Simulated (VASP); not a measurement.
# Cd3SnO (Immm) in VASP: single point with PBE

Aim: the single point of Cd3SnO with PBE.

Program: VASP 6.6.1. These are calculated values, not measurements. Logs are shortened: lines on timing, memory, paths and dates and some standing lists are left out, and cuts for length are marked.

### Step 1. The cell of the first run

The structure is orthorhombic, space group Immm (No. 71). The conventional cell has a = 4.327 Å, b = 5.996 Å, c = 9.545 Å, α = 90.00°, β = 90.00°, γ = 90.00°. Cd (site symmetry mm2) has 3 Cd at 2.83 to 3.64 Å and 1 Sn at 2.95 Å and 4 O at 3.51 to 3.66 Å within 3.7 Å. Within 3.7 Å of Cd (site symmetry mmm) lie 4 Cd at 2.83 Å and 2 Sn at 3.00 Å and 4 O at 3.70 Å. Sn (site symmetry mmm) has 2 O at 2.16 Å and 4 Cd at 2.95 to 3.00 Å within 3.0 Å. Within 2.9 Å of O (site symmetry mmm) lie 2 Sn at 2.16 Å.

The cell was generated, and may not be a known phase.

### Step 2. Single point, PBE

Contents of INCAR:

```
SYSTEM = Cd3SnO
ALGO = Normal
EDIFF = 1E-6
ENCUT = 600
GGA = PE
GGA_COMPAT = .FALSE.
ISIF = 2
ISMEAR = 0
LASPH = .TRUE.
LCHARG = .FALSE.
LREAL = .FALSE.
LWAVE = .FALSE.
NBANDS = 36
NELM = 120
PREC = Accurate
SIGMA = 0.15
```

Contents of KPOINTS:

```
k-points
0
G
  3 3 3
  0 0 0
```

Contents of POSCAR:

```
Cd3SnO
1.0
   -2.1633900738      2.9978442022      4.7726293223
    2.1633900738     -2.9978442022      4.7726293223
    2.1633900738      2.9978442022     -4.7726293223
Cd Sn O
3 1 1
Direct
    0.1906649809      0.1906649809      0.0000000000
    0.8093350191      0.8093350191      0.0000000000
    0.0000000000      0.5000000000      0.5000000000
    0.5000000000      0.5000000000      0.0000000000
    0.5000000000      0.0000000000      0.5000000000
```

Potentials or basis: VASP PAW PBE potentials, release 64 (Cd, Sn_d, O).

Launch:

```sh
cat potpaw_PBE.64/Cd/POTCAR potpaw_PBE.64/Sn_d/POTCAR potpaw_PBE.64/O/POTCAR > POTCAR
mpirun -np 1 vasp_std > vasp.out
```

OUTCAR:

```text
SYSTEM = Cd3SnO
   EDIFF = 1E-6
   ENCUT = 600
   GGA = PE
   ISIF = 2
   ISMEAR = 0
   LASPH = .TRUE.
   LREAL = .FALSE.
   NELM = 120
   PREC = Accurate

 ion  position               nearest neighbor table
   1  0.191  0.191  0.000-   3 2.83   3 2.83   4 2.95   2 3.64
   2  0.809  0.809  0.000-   3 2.83   3 2.83   4 2.95   1 3.64
   3  0.000  0.500  0.500-   2 2.83   1 2.83   1 2.83   2 2.83   4 3.00   4 3.00
   4  0.500  0.500  0.000-   5 2.16   5 2.16   1 2.95   2 2.95   3 3.00   3 3.00
   5  0.500  0.000  0.500-   4 2.16   4 2.16

  LATTYP: Found a body centered orthorhombic cell.
 ALAT       =     4.3267801476
 B/A-ratio  =     1.3857159828
 C/A-ratio  =     2.2060882039

  Lattice vectors:

 A1 = (  -2.1633900738,   2.9978442022,   4.7726293223)
 A2 = (   2.1633900738,  -2.9978442022,   4.7726293223)
 A3 = (   2.1633900738,   2.9978442022,  -4.7726293223)

Analysis of symmetry for initial positions (statically):
=====================================================================
 Subroutine PRICEL returns:
 Original cell was already a primitive cell.

 Routine SETGRP: Setting up the symmetry group for a
 body centered orthorhombic supercell.

 Subroutine GETGRP returns: Found  8 space group operations
 (whereof  8 operations were pure point group operations)
 out of a pool of  8 trial point group operations.

The static configuration has the point symmetry D_2h.

Analysis of symmetry for dynamics (positions and initial velocities):
=====================================================================
 Subroutine PRICEL returns:
 Original cell was already a primitive cell.

 Routine SETGRP: Setting up the symmetry group for a
 body centered orthorhombic supercell.

 Subroutine GETGRP returns: Found  8 space group operations
 (whereof  8 operations were pure point group operations)
 out of a pool of  8 trial point group operations.

The dynamic configuration has the point symmetry D_2h.

 Subroutine INISYM returns: Found  8 space group operations
 (whereof  8 operations are pure point group operations),
 and found     1 'primitive' translations

----------------------------------------------------------------------------------------

                                     Primitive cell

  volume of cell :     123.8117

  direct lattice vectors                    reciprocal lattice vectors
    -2.163390074  2.997844202  4.772629322     0.000000000  0.166786519  0.104764055
     2.163390074 -2.997844202  4.772629322     0.231118746  0.000000000  0.104764055
     2.163390074  2.997844202 -4.772629322     0.231118746  0.166786519  0.000000000

  length of vectors
     6.036995703  6.036995703  6.036995703     0.196960022  0.253754570  0.285015118

  position of ions in fractional coordinates (direct lattice)
     0.190664981  0.190664981  0.000000000
     0.809335019  0.809335019  0.000000000
     0.000000000  0.500000000  0.500000000
     0.500000000  0.500000000  0.000000000
     0.500000000  0.000000000  0.500000000

  ion indices of the primitive-cell ions
   primitive index   ion index
                 1           1
                 2           2
                 3           3
                 4           4
                 5           5

----------------------------------------------------------------------------------------

 KPOINTS: k-points

Automatic generation of k-mesh.
 Grid dimensions read from file:
 generate k-points for:    3    3    3

 Generating k-lattice:

  Cartesian coordinates                     Fractional coordinates (reciprocal lattice)
     0.000000000  0.055595506  0.034921352     0.333333333  0.000000000 -0.000000000
     0.077039582  0.000000000  0.034921352     0.000000000  0.333333333 -0.000000000
     0.077039582  0.055595506  0.000000000     0.000000000  0.000000000  0.333333333

  Length of vectors
     0.065653341  0.084584857  0.095005039

  Shift w.r.t. Gamma in fractional coordinates (k-lattice)
     0.000000000  0.000000000  0.000000000

 Subroutine IBZKPT returns following result:
 ===========================================

 Found      8 irreducible k-points:

 Following reciprocal coordinates:
            Coordinates               Weight
  0.000000  0.000000  0.000000      1.000000
  0.333333  0.000000  0.000000      4.000000
  0.000000  0.333333 -0.000000      4.000000
  0.333333  0.333333 -0.000000      8.000000
 -0.333333  0.333333 -0.000000      4.000000
 -0.333333  0.333333  0.333333      2.000000
  0.333333 -0.333333  0.333333      2.000000
 -0.333333 -0.333333  0.333333      2.000000
   k-points           NKPTS =      8   k-points in BZ     NKDIM =      8   number of bands    NBANDS=     36
   number of dos      NEDOS =    301   number of ions     NIONS =      5
   total plane-waves  NPLWV = 110592
   dimension x,y,z NGX =    48 NGY =   48 NGZ =   48
   dimension x,y,z NGXF=    96 NGYF=   96 NGZF=   96
   ions per type =               3   1   1
   NGX,Y,Z   is equivalent  to a cutoff of  13.22, 13.22, 13.22 a.u.
   NGXF,Y,Z  is equivalent  to a cutoff of  26.44, 26.44, 26.44 a.u.
 SYSTEM =  Cd3SnO
   PREC   = accura    normal or accurate (medium, high low for compatibility)
   ISTART =      0    job   : 0-new  1-cont  2-samecut
   ICHARG =      2    charge: 1-file 2-atom 10-const
   ISPIN  =      1    spin polarized calculation?
   LNONCOLLINEAR =      F non collinear calculations
   LSORBIT =      F    spin-orbit coupling
   LASPH  =      T    aspherical Exc in radial PAW
   ENCUT  =  600.0 eV  44.10 Ry    6.64 a.u.  12.06 12.06 12.06*2*pi/ulx,y,z
   NELM   =    120;   NELMIN=  2; NELMDL= -5     # of ELM steps
   EDIFF  = 0.1E-05   stopping-criterion for ELM
   LREAL  =      F    real-space projection
   EDIFFG = 0.1E-04   stopping-criterion for IOM
   NSW    =      0    number of steps for IOM
   IBRION =     -1    ionic relax: 0-MD 1-quasi-New 2-CG
   NFREE  =      0    steps in history (QN), initial steepest desc. (CG)
   ISIF   =      2    stress and relaxation
   ISYM   =      2    0-nonsym 1-usesym 2-fastsym
   POTIM  = 0.5000    time-step for ionic-motion
   TEBEG  =    0.0;   TEEND  =   0.0 temperature during run
   PSTRESS=    0.0 pullay stress
   NELECT =      56.0000    total number of electrons
   NUPDOWN=      -1.0000    fix difference up-down
   EMIN   =  10.00;   EMAX   =-10.00  energy-range for DOS
   EFERMI =   0.00;   METHOD = LEGACY
   ISMEAR =     0;   SIGMA  =   0.15  broadening in eV -4-tet -1-fermi 0-gaus
   EFERMI_NEDOS =   21; number of points for ismear=-14 and -15
   IALGO  =     38    algorithm
   IMIX   =      4    mixing-type and parameters
     AMIX     =   0.40;   BMIX     =  1.00
     AMIX_MAG =   1.60;   BMIX_MAG =  1.00
  volume/ion in A,a.u.               =      24.76       167.10
  Fermi-wavevector in a.u.,A,eV,Ry     =   1.256658  2.374739 21.486163  1.579188
  Thomas-Fermi vector in A             =   2.390355
   LORBIT       =      0    0 simple, 1 ext, 2 COOP (PROOUT), +10 PAW based schemes
   GGA     = PE    functional components
   LHFCALC =     F    Hartree Fock is set to
   AEXX    =    0.0000 exact exchange contribution
   IVDW    =     0    specifies the selected vdW correction
   LEPSILON=     F    determine dielectric tensor
   LRPA    =     F    only Hartree local field effects (RPA)
 non-spin polarized calculation
 Gauss-broadening in eV      SIGMA  =   0.15
  energy-cutoff  :      600.00
  volume of cell :      123.81
 maximum number of plane-waves:      4143
   NGX = 25   NGY = 25   NGZ = 25

 number of electron      55.9999998 magnetization

 Free energy of the ion-electron system (eV)
  ---------------------------------------------------
  ext. energy  EPLUGINS =         0.00000000
  ---------------------------------------------------
  free energy    TOTEN  =       -11.45134596 eV

  energy without entropy =      -11.42046757  energy(sigma->0) =      -11.43590676

 E-fermi :   2.1864     XC(G=0):  -9.6027

 val. band max:        2.1543073545   @ k =   0.3333   0.0000   0.0000
 cond. band min:       2.2562116167   @ k =  -0.3333   0.3333  -0.0000
 fundamental gap:      0.1019042622
 Fermi energy:         2.1863670285

 k-point     1 :       0.0000    0.0000    0.0000
  band No.  band energies     occupation
      1     -19.0773      2.00000
      2     -18.9822      2.00000
      3     -18.9480      2.00000
      4     -18.8104      2.00000
      5     -18.7948      2.00000
      6     -14.3554      2.00000
[... 28 lines left out ...]
     35       8.7796      0.00000
     36       9.3704      0.00000

 k-point     2 :       0.3333    0.0000    0.0000
  band No.  band energies     occupation
      1     -19.0771      2.00000
      2     -18.9797      2.00000
      3     -18.9477      2.00000
      4     -18.8104      2.00000
      5     -18.7945      2.00000
      6     -14.3484      2.00000
[... 28 lines left out ...]
     35       8.8546      0.00000
     36       9.6907      0.00000

 k-point     3 :       0.0000    0.3333   -0.0000
  band No.  band energies     occupation
      1     -18.9841      2.00000
      2     -18.9478      2.00000
      3     -18.9154      2.00000
      4     -18.8163      2.00000
      5     -18.8008      2.00000
      6     -14.5609      2.00000
[... 28 lines left out ...]
     35       7.9631      0.00000
     36      10.0287      0.00000

 k-point     4 :       0.3333    0.3333   -0.0000
  band No.  band energies     occupation
      1     -18.9822      2.00000
      2     -18.9475      2.00000
      3     -18.9142      2.00000
      4     -18.8163      2.00000
      5     -18.8005      2.00000
      6     -14.5585      2.00000
[... 28 lines left out ...]
     35       8.6516      0.00000
     36       9.5150      0.00000

 k-point     5 :      -0.3333    0.3333   -0.0000
  band No.  band energies     occupation
      1     -18.9821      2.00000
      2     -18.9475      2.00000
      3     -18.9142      2.00000
      4     -18.8163      2.00000
      5     -18.8005      2.00000
      6     -14.5597      2.00000
[... 28 lines left out ...]
     35       8.1971      0.00000
     36       9.9611      0.00000

 k-point     6 :      -0.3333    0.3333    0.3333
  band No.  band energies     occupation
      1     -18.9843      2.00000
      2     -18.9477      2.00000
      3     -18.9155      2.00000
      4     -18.8162      2.00000
      5     -18.8007      2.00000
      6     -14.5585      2.00000
[... 28 lines left out ...]
     35       7.8323      0.00000
     36       9.6660      0.00000

 k-point     7 :       0.3333   -0.3333    0.3333
  band No.  band energies     occupation
      1     -19.0771      2.00000
      2     -18.9797      2.00000
      3     -18.9476      2.00000
      4     -18.8104      2.00000
      5     -18.7945      2.00000
      6     -14.3456      2.00000
[... 28 lines left out ...]
     35       8.4661      0.00000
     36       9.8076      0.00000

 k-point     8 :      -0.3333   -0.3333    0.3333
  band No.  band energies     occupation
      1     -19.0775      2.00000
      2     -18.9824      2.00000
      3     -18.9479      2.00000
      4     -18.8104      2.00000
      5     -18.7948      2.00000
      6     -14.3499      2.00000
[... 28 lines left out ...]
     35       8.7871      0.00000
     36       9.2492      0.00000

------------------------ aborting loop because EDIFF is reached ----------------------------------------

  FORCE on cell =-STRESS in cart. coord.  units (eV):
  Direction    XX          YY          ZZ          XY          YZ          ZX
  --------------------------------------------------------------------------------------
  -------------------------------------------------------------------------------------
  Total        0.0383009     -0.1335753      0.0390304     -0.0000000      0.0000000      0.0000000
  in kB        0.4956301     -1.7285227      0.5050711     -0.0000000      0.0000000      0.0000000
  external PRESSURE =      -0.2426072 kB  Pullay stress =       0.0000000 kB

 VOLUME and BASIS-vectors are now :
 -----------------------------------------------------------------------------
  energy-cutoff  :      600.00
  volume of cell :      123.81
      direct lattice vectors                 reciprocal lattice vectors
    -2.163390074  2.997844202  4.772629322     0.000000000  0.166786519  0.104764055
     2.163390074 -2.997844202  4.772629322     0.231118746  0.000000000  0.104764055
     2.163390074  2.997844202 -4.772629322     0.231118746  0.166786519  0.000000000

 POSITION                                       TOTAL-FORCE (eV/Angst)
 -----------------------------------------------------------------------------------
      0.00000      0.00000      1.81995         0.000000      0.000000      0.045754
      0.00000      0.00000      7.72531        -0.000000     -0.000000     -0.045754
      2.16339      0.00000      0.00000        -0.000000     -0.000000     -0.000000
      0.00000      0.00000      4.77263        -0.000000     -0.000000     -0.000000
      0.00000      2.99784      0.00000        -0.000000     -0.000000     -0.000000
 -----------------------------------------------------------------------------------
    total drift:                               -0.000000     -0.000000      0.000000

  FREE ENERGIE OF THE ION-ELECTRON SYSTEM (eV)
  ---------------------------------------------------
  free  energy   TOTEN  =       -11.4513459579 eV

  energy  without entropy=      -11.4204675677  energy(sigma->0) =      -11.43590676
```

Run time: 60 s. Hardware: 1 thread of Intel Xeon 8481C, shared host; peak memory 0.34 GiB.

What came out:

```
Free energy            : -11.4513 eV
Pressure               : 0.0 GPa
Largest force          : 0.046 eV/Å
Band gap on the k mesh : zero (bands 28 and 29 overlap by 1.48 eV)
```

Forces on the atoms (eV/Å):
```
Cd   0.000  0.000  0.046
Cd   0.000  0.000 -0.046
Cd   0.000  0.000  0.000
Sn   0.000  0.000  0.000
O    0.000  0.000  0.000
```

Stress tensor (GPa, compression positive):
```
 0.05  0.00  0.00
 0.00 -0.17  0.00
 0.00  0.00  0.05
```

Caveat: the k points lie up to 0.53 Å⁻¹ apart, too coarse for converged energies and pressures of a metal; spin-orbit coupling is left out, which moves the levels of the heavy elements.

The gap in the log of VASP goes by the Fermi energy; the results here count the filled bands.